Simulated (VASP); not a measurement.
# Te2Pd: single point with HSE06

System: Te2Pd, a slab with vacuum.

```
Pd Te
1.0
     3.98759    0.00000    0.00000
    -1.99379    3.45335    0.00000
     0.00000    0.00000   30.61846
Pd Te
1 2
Direct
  0.00000 0.00000 0.29394
  0.33333 0.66667 0.33937
  0.66667 0.33333 0.24852
```

```yaml
Program: VASP 6.6.1
Task: single point
Functional: HSE06
Potentials_or_basis: VASP PAW PBE potentials, release 64 (Pd, Te)
Cutoff: 400 eV
k_mesh: 6 × 6 × 1
Occupations: gaussian, width 0.01 eV
Spin: no spin polarisation
Dipole_correction: yes
Grid_for_exact_exchange_PRECFOCK: Normal
Further_INCAR_settings: ALGO = Normal; EDIFF = 1e-06; NBANDS = 18
Share_of_exact_exchange: 0.25
Screening_parameter: 0.2079 1/Å
```

```json
{"Largest force": "0.295 eV/Å", "Band gap on the k mesh": "0.70 eV (least direct gap 1.12 eV)", "Ionisation potential of the upper face": "4.88 eV"}
```

Forces in eV/Å, atoms in the order of the input:
```
Pd   0.000  0.000  0.000
Te   0.000  0.000 -0.295
Te   0.000  0.000  0.295
```

Levels at points of the mesh, in eV from the valence-band top:
```csv
k point,band 8,band 9,band 10,band 11,band 12,band 13,band 14,band 15
"(0.00, 0.00, 0.00)",-2.70,-0.82,0.00,0.00,2.04,2.04,4.19,4.40
"(0.50, 0.00, 0.00)",-4.14,-3.42,-2.33,-1.95,1.38,1.86,4.19,5.55
```

It took 18 min on 1 thread of Intel(R) Xeon(R) Platinum 8259CL CPU @ 2.50GHz (Skylake/Cascade Lake), with other jobs on the host, peak memory 0.56 GiB.

Caveat: the PAW data sets were made with another functional, which shifts forces and pressure a little; spin-orbit coupling is left out, which moves the levels of the heavy elements.
